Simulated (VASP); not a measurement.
# ScRu3 (R3) in VASP: single point with PBE

Aim: the single point of ScRu3 with PBE.

All numbers are computed with VASP 6.6.1; they aren't measurements. Logs are shortened: lines on timing, memory, paths and dates and some standing lists are left out, and cuts for length are marked.

## Step 1: The cell of the first run

It takes space group R3 (No. 146, trigonal). Conventional cell: a = 7.373 Å, b = 7.373 Å, c = 7.928 Å, α = 90.00°, β = 90.00°, γ = 120.00°. Within 3.5 Å of Sc (site symmetry 3) lie 12 Ru at 2.64 to 3.34 Å and 1 Sc at 2.83 Å. Within 3.6 Å of Sc (site symmetry 3) lie 12 Ru at 2.70 to 3.00 Å and 1 Sc at 2.83 Å. Within 3.4 Å of Ru (site symmetry 1) lie 7 Ru at 2.61 to 2.77 Å and 4 Sc at 2.64 to 3.00 Å. Ru (site symmetry 1) has 9 Ru at 2.61 to 3.42 Å and 4 Sc at 2.70 to 3.34 Å within 3.5 Å.

## Step 2: Single point, PBE

File INCAR:

```
SYSTEM = ScRu3
ALGO = Fast ; EDIFF = 1E-7
ENCUT = 520 ; GGA = PE
ISIF = 2 ; ISMEAR = 0
LASPH = .TRUE. ; LCHARG = .FALSE.
LREAL = .FALSE. ; LWAVE = .FALSE.
NBANDS = 63 ; NELM = 100
PREC = Accurate ; SIGMA = 0.1
```

File KPOINTS:

```
k-points
0
G
  6 6 6
  0 0 0
```

File POSCAR:

```
ScRu3
1.0
    3.6867484300      2.1285451985      2.6427641674
   -3.6867484300      2.1285451985      2.6427641674
    0.0000000000     -4.2570903970      2.6427641674
Sc Ru
2 6
Direct
    0.8811430579      0.8811430579      0.8811430579
    0.5239202786      0.5239202786      0.5239202786
    0.3822722005      0.8034344786      0.0385313767
    0.0385313767      0.3822722005      0.8034344786
    0.5518192545      0.3076368645      0.0164270849
    0.0164270849      0.5518192545      0.3076368645
    0.3076368645      0.0164270849      0.5518192545
    0.8034344786      0.0385313767      0.3822722005
```

Potentials or basis: VASP PAW PBE potentials, release 64 (Sc_sv, Ru_pv).

On the command line:

```console
> cat potpaw_PBE.64/Sc_sv/POTCAR potpaw_PBE.64/Ru_pv/POTCAR > POTCAR
> mpirun -np 1 vasp_std > vasp.out
```

OUTCAR:

```text
SYSTEM = ScRu3
   EDIFF = 1E-7
   ENCUT = 520
   GGA = PE
   ISIF = 2
   ISMEAR = 0
   LASPH = .TRUE.
   LREAL = .FALSE.
   NELM = 100
   PREC = Accurate

 ion  position               nearest neighbor table
   1  0.881  0.881  0.881-   3 2.64   4 2.64   8 2.64   4 2.69   3 2.69   8 2.69   2 2.83   5 2.88
                             6 2.88   7 2.88   7 3.34   6 3.34   5 3.34
   2  0.524  0.524  0.524-   6 2.70   7 2.70   5 2.70   7 2.77   6 2.77   5 2.77   1 2.83   8 2.97
                             3 2.97   4 2.97   4 3.00   3 3.00   8 3.00
   3  0.382  0.803  0.039-   5 2.61   1 2.64   6 2.66   5 2.69   1 2.69   8 2.73   4 2.73   7 2.75
                             7 2.77   2 2.97   2 3.00
   4  0.039  0.382  0.803-   6 2.61   1 2.64   7 2.66   6 2.69   1 2.69   8 2.73   3 2.73   5 2.75
                             5 2.77   2 2.97   2 3.00
   5  0.552  0.308  0.016-   3 2.61   8 2.66   3 2.69   2 2.70   4 2.75   4 2.77   2 2.77   6 2.78
                             7 2.78   1 2.88   1 3.34
   6  0.016  0.552  0.308-   4 2.61   3 2.66   4 2.69   2 2.70   8 2.75   8 2.77   2 2.77   5 2.78
                             7 2.78   1 2.88   1 3.34
   7  0.308  0.016  0.552-   8 2.61   4 2.66   8 2.69   2 2.70   3 2.75   3 2.77   2 2.77   6 2.78
                             5 2.78   1 2.88   1 3.34
   8  0.803  0.039  0.382-   7 2.61   1 2.64   5 2.66   7 2.69   1 2.69   3 2.73   4 2.73   6 2.75
                             6 2.77   2 2.97   2 3.00

  LATTYP: Found a trigonal (rhomboedric) cell.
 ALAT       =     5.0106906802
 COS(alpha) =    -0.0827341034

  Lattice vectors:

 A1 = (   3.6867484300,   2.1285451985,   2.6427641674)
 A2 = (  -3.6867484300,   2.1285451985,   2.6427641674)
 A3 = (   0.0000000000,  -4.2570903970,   2.6427641674)

Analysis of symmetry for initial positions (statically):
=====================================================================
 Subroutine PRICEL returns:
 Original cell was already a primitive cell.

 Routine SETGRP: Setting up the symmetry group for a
 trigonal (rhombohedral) supercell.

 Subroutine GETGRP returns: Found  3 space group operations
 (whereof  3 operations were pure point group operations)
 out of a pool of 12 trial point group operations.

The static configuration has the point symmetry C_3 .

Analysis of symmetry for dynamics (positions and initial velocities):
=====================================================================
 Subroutine PRICEL returns:
 Original cell was already a primitive cell.

 Routine SETGRP: Setting up the symmetry group for a
 trigonal (rhombohedral) supercell.

 Subroutine GETGRP returns: Found  3 space group operations
 (whereof  3 operations were pure point group operations)
 out of a pool of 12 trial point group operations.

The dynamic configuration has the point symmetry C_3 .

 Subroutine INISYM returns: Found  3 space group operations
 (whereof  3 operations are pure point group operations),
 and found     1 'primitive' translations

----------------------------------------------------------------------------------------

                                     Primitive cell

  volume of cell :     124.4331

  direct lattice vectors                    reciprocal lattice vectors
     3.686748430  2.128545198  2.642764167     0.135620862  0.078300741  0.126130563
    -3.686748430  2.128545198  2.642764167    -0.135620862  0.078300741  0.126130563
     0.000000000 -4.257090397  2.642764167     0.000000000 -0.156601482  0.126130563

  length of vectors
     5.010690680  5.010690680  5.010690680     0.201079445  0.201079445  0.201079445

  position of ions in fractional coordinates (direct lattice)
     0.881143058  0.881143058  0.881143058
     0.523920279  0.523920279  0.523920279
     0.382272200  0.803434479  0.038531377
     0.038531377  0.382272200  0.803434479
     0.551819255  0.307636864  0.016427085
     0.016427085  0.551819255  0.307636864
     0.307636864  0.016427085  0.551819255
     0.803434479  0.038531377  0.382272200

  ion indices of the primitive-cell ions
   primitive index   ion index
                 1           1
                 2           2
                 3           3
                 4           4
                 5           5
                 6           6
                 7           7
                 8           8

----------------------------------------------------------------------------------------

 KPOINTS: k-points

Automatic generation of k-mesh.
 Grid dimensions read from file:
 generate k-points for:    6    6    6

 Generating k-lattice:

  Cartesian coordinates                     Fractional coordinates (reciprocal lattice)
     0.022603477  0.013050124  0.021021761     0.166666667 -0.000000000 -0.000000000
    -0.022603477  0.013050124  0.021021761    -0.000000000  0.166666667 -0.000000000
     0.000000000 -0.026100247  0.021021761    -0.000000000 -0.000000000  0.166666667

  Length of vectors
     0.033513241  0.033513241  0.033513241

  Shift w.r.t. Gamma in fractional coordinates (k-lattice)
     0.000000000  0.000000000  0.000000000

 Subroutine IBZKPT returns following result:
 ===========================================

 Found     40 irreducible k-points:

 Following reciprocal coordinates:
            Coordinates               Weight
  0.000000  0.000000  0.000000      1.000000
  0.166667  0.000000  0.000000      6.000000
  0.333333  0.000000  0.000000      6.000000
  0.500000  0.000000  0.000000      3.000000
  0.166667  0.166667  0.000000      6.000000
  0.333333  0.166667  0.000000      6.000000
[... 16 lines left out ...]
  0.333333  0.333333  0.166667      6.000000
  0.500000  0.333333  0.166667      6.000000
 [... further k-points ...]
   k-points           NKPTS =     40   k-points in BZ     NKDIM =     40   number of bands    NBANDS=     63
   number of dos      NEDOS =    301   number of ions     NIONS =      8
   total plane-waves  NPLWV =  64000
   dimension x,y,z NGX =    40 NGY =   40 NGZ =   40
   dimension x,y,z NGXF=    80 NGYF=   80 NGZF=   80
   ions per type =               2   6
   NGX,Y,Z   is equivalent  to a cutoff of  13.27, 13.27, 13.27 a.u.
   NGXF,Y,Z  is equivalent  to a cutoff of  26.54, 26.54, 26.54 a.u.
 SYSTEM =  ScRu3
   PREC   = accura    normal or accurate (medium, high low for compatibility)
   ISTART =      0    job   : 0-new  1-cont  2-samecut
   ICHARG =      2    charge: 1-file 2-atom 10-const
   ISPIN  =      1    spin polarized calculation?
   LNONCOLLINEAR =      F non collinear calculations
   LSORBIT =      F    spin-orbit coupling
   LASPH  =      T    aspherical Exc in radial PAW
   ENCUT  =  520.0 eV  38.22 Ry    6.18 a.u.   9.32  9.32  9.32*2*pi/ulx,y,z
   NELM   =    100;   NELMIN=  2; NELMDL= -5     # of ELM steps
   EDIFF  = 0.1E-06   stopping-criterion for ELM
   LREAL  =      F    real-space projection
   EDIFFG = 0.1E-05   stopping-criterion for IOM
   NSW    =      0    number of steps for IOM
   IBRION =     -1    ionic relax: 0-MD 1-quasi-New 2-CG
   NFREE  =      0    steps in history (QN), initial steepest desc. (CG)
   ISIF   =      2    stress and relaxation
   ISYM   =      2    0-nonsym 1-usesym 2-fastsym
   POTIM  = 0.5000    time-step for ionic-motion
   TEBEG  =    0.0;   TEEND  =   0.0 temperature during run
   PSTRESS=    0.0 pullay stress
   NELECT =     106.0000    total number of electrons
   NUPDOWN=      -1.0000    fix difference up-down
   EMIN   =  10.00;   EMAX   =-10.00  energy-range for DOS
   EFERMI =   0.00;   METHOD = LEGACY
   ISMEAR =     0;   SIGMA  =   0.10  broadening in eV -4-tet -1-fermi 0-gaus
   EFERMI_NEDOS =   21; number of points for ismear=-14 and -15
   IALGO  =     68    algorithm
   IMIX   =      4    mixing-type and parameters
     AMIX     =   0.40;   BMIX     =  1.00
     AMIX_MAG =   1.60;   BMIX_MAG =  1.00
  volume/ion in A,a.u.               =      15.55       104.96
  Fermi-wavevector in a.u.,A,eV,Ry     =   1.551904  2.932673 32.768341  2.408405
  Thomas-Fermi vector in A             =   2.656356
   LORBIT       =      0    0 simple, 1 ext, 2 COOP (PROOUT), +10 PAW based schemes
   GGA     = PE    functional components
   LHFCALC =     F    Hartree Fock is set to
   AEXX    =    0.0000 exact exchange contribution
   IVDW    =     0    specifies the selected vdW correction
   LEPSILON=     F    determine dielectric tensor
   LRPA    =     F    only Hartree local field effects (RPA)
 non-spin polarized calculation
 RMM-DIIS sequential band-by-band and
 Gauss-broadening in eV      SIGMA  =   0.10
  energy-cutoff  :      520.00
  volume of cell :      124.43
 maximum number of plane-waves:      3394
 NGX is ok and might be reduce to    40
   NGX = 19   NGY = 19   NGZ = 19

 number of electron     106.0000007 magnetization

 Free energy of the ion-electron system (eV)
  ---------------------------------------------------
  ext. energy  EPLUGINS =         0.00000000
  ---------------------------------------------------
  free energy    TOTEN  =       -67.73621436 eV

  energy without entropy =      -67.69380814  energy(sigma->0) =      -67.71501125

 E-fermi :   9.6334     XC(G=0): -12.8754

 val. band max:        9.6148636443   @ k =  -0.3333   0.5000   0.3333
 cond. band min:       9.6477834828   @ k =  -0.3333  -0.3333   0.1667
 fundamental gap:      0.0329198385
 Fermi energy:         9.6333671424

 k-point     1 :       0.0000    0.0000    0.0000
  band No.  band energies     occupation
      1     -39.1520      2.00000
      2     -39.0257      2.00000
      3     -33.3545      2.00000
      4     -33.3545      2.00000
      5     -33.1498      2.00000
      6     -33.1498      2.00000
[... 55 lines left out ...]
     62      11.8021      0.00000
     63      12.5848      0.00000

 k-point     2 :       0.1667    0.0000    0.0000
  band No.  band energies     occupation
      1     -39.1525      2.00000
      2     -39.0262      2.00000
      3     -33.3674      2.00000
      4     -33.3312      2.00000
      5     -33.1806      2.00000
      6     -33.1342      2.00000
[... 1441 lines left out ...]
     62      11.2305      0.00000
     63      12.1675      0.00000

 k-point    24 :       0.5000    0.3333    0.1667
  band No.  band energies     occupation
      1     -39.1558      2.00000
      2     -39.0303      2.00000
      3     -33.3151      2.00000
      4     -33.2333      2.00000
      5     -33.2030      2.00000
      6     -33.1263      2.00000
[... 55 lines left out ...]
     62      11.4860      0.00000
     63      12.6901      0.00000

 [... further k-points ...]

------------------------ aborting loop because EDIFF is reached ----------------------------------------

  FORCE on cell =-STRESS in cart. coord.  units (eV):
  Direction    XX          YY          ZZ          XY          YZ          ZX
  --------------------------------------------------------------------------------------
  -------------------------------------------------------------------------------------
  Total       -0.3090937     -0.3090937      1.3225990      0.0000004      0.0000000     -0.0000000
  in kB       -3.9798322     -3.9798322     17.0295322      0.0000046      0.0000000     -0.0000000
  external PRESSURE =       3.0232893 kB  Pullay stress =       0.0000000 kB

 VOLUME and BASIS-vectors are now :
 -----------------------------------------------------------------------------
  energy-cutoff  :      520.00
  volume of cell :      124.43
      direct lattice vectors                 reciprocal lattice vectors
     3.686748430  2.128545198  2.642764167     0.135620862  0.078300741  0.126130563
    -3.686748430  2.128545198  2.642764167    -0.135620862  0.078300741  0.126130563
     0.000000000 -4.257090397  2.642764167     0.000000000 -0.156601482  0.126130563

 POSITION                                       TOTAL-FORCE (eV/Angst)
 -----------------------------------------------------------------------------------
      0.00000      0.00000      6.98596        -0.000000      0.000000      0.346283
      0.00000      0.00000      4.15379        -0.000000     -0.000000     -0.302618
     -1.55272      2.35980      3.23537        -0.205683     -0.246768     -0.020726
     -1.26729     -2.52459      3.23537         0.316549     -0.054743     -0.020726
      0.90024      1.75946      2.31475         0.027837      0.001831      0.006171
     -1.97386     -0.10010      2.31475        -0.015504      0.023192      0.006171
      1.07362     -1.65936      2.31475        -0.012333     -0.025023      0.006171
      2.82001      0.16480      3.23537        -0.110865      0.301511     -0.020726
 -----------------------------------------------------------------------------------
    total drift:                                0.000000      0.000001      0.000593

  FREE ENERGIE OF THE ION-ELECTRON SYSTEM (eV)
  ---------------------------------------------------
  free  energy   TOTEN  =       -67.7362143590 eV

  energy  without entropy=      -67.6938081388  energy(sigma->0) =      -67.71501125
```

Wall time 4.2 min (1 thread of AMD EPYC 9R45 (Zen 5), shared host); peak memory 0.36 GiB.

What came out:

| Quantity | Value |
| --- | --- |
| Free energy | -67.7362 eV |
| Pressure | 0.3 GPa |
| Largest force | 0.346 eV/Å |
| Band gap on the k mesh | zero (bands 53 and 54 overlap by 0.40 eV) |

Forces on the atoms (eV/Å):
```
Sc   0.000  0.000  0.346
Sc   0.000  0.000 -0.303
Ru  -0.206 -0.247 -0.021
Ru   0.317 -0.055 -0.021
Ru   0.028  0.002  0.006
Ru  -0.016  0.023  0.006
Ru  -0.012 -0.025  0.006
Ru  -0.111  0.302 -0.021
```

Stress tensor (GPa, compression positive):
```
-0.40  0.00  0.00
 0.00 -0.40  0.00
 0.00  0.00  1.70
```

Levels at points of the mesh, in eV from the Fermi level:
```
           k point  band 51  band 52  band 53  band 54  band 55  band 56
(0.00, 0.00, 0.00)    -1.16    -0.84    -0.24    -0.24    -0.07     0.27
(0.50, 0.00, 0.00)    -0.76    -0.54    -0.31     0.02     0.44     0.74
(0.50, 0.50, 0.00)    -0.66    -0.46    -0.04     0.20     0.52     0.71
(0.50, 0.50, 0.50)    -0.49     0.16     0.16     0.28     0.56     0.56
```

The gap in the log of VASP goes by the Fermi energy; the results here count the filled bands.